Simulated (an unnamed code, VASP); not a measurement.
**BeS5: VASP beside the unnamed code**

```
Be S
1.0
     7.44889    0.00000    0.00000
     0.00000    7.44889    0.00000
     0.00000    0.00000    3.69772
Be S
1 5
Cartesian
  3.7244 3.7244 0.0000
  3.7244 3.7244 1.8489
  1.0648 1.0648 0.0000
  6.3841 6.3841 0.0000
  6.3841 1.0648 0.0000
  1.0648 6.3841 0.0000
```

Alike in both runs: functional PBE; k mesh 4 × 4 × 4; occupations gaussian, width 0.1 eV; no spin polarisation.

The unnamed code relaxed the structure, and its values are those at the end. VASP's run is a single point on that final structure, the one shown.

|  | VASP | unnamed code |
| --- | --- | --- |
| version | VASP 6.6.1 | unnamed code |
| potentials or method | VASP PAW PBE potentials, release 64 (Be, S) | scalar-relativistic, plane waves, PAW |
| plane-wave cutoff (eV) | 520 | 420 |
| valence electrons in the cell | 32 | 32 |

VASP gave:

| Item | Value |
| --- | --- |
| gap on the k mesh at the Fermi level (eV) | none |
| pressure (GPa) | -0.2 |
| rms of the force components (eV/Å) | 0.063 |

Question: What did the unnamed code give for the same quantities?

Answer: gap on the k mesh at the Fermi level (eV): none; pressure (GPa): 0.1; rms of the force components (eV/Å): 0.003.

A gap of «none» marks a metal or a gap that the smearing closes.

The k mesh is coarse, so the values compare programs but aren't converged.

Run times:

|  | VASP | unnamed code |
| --- | --- | --- |
| wall time | not given | 74 s |
| run on | 1 core | 1 thread |
| processor | Intel Xeon 6975P-C (Granite Rapids) | Intel Xeon Platinum 8259CL (Skylake/Cascade Lake) |
| launch command | `mpirun -np 1 vasp_std > vasp.out` | `dft run input.yaml --threads 1 --pin off --max-ram 2560MiB --backend cpu --events-out ev --progress --plain --runs-dir out` |

Each time is that of a single run on a shared host, so it is rough. The unnamed code's time covers its whole relaxation, of 18 steps. The unnamed code was a development build. These times show the scale of the cost.
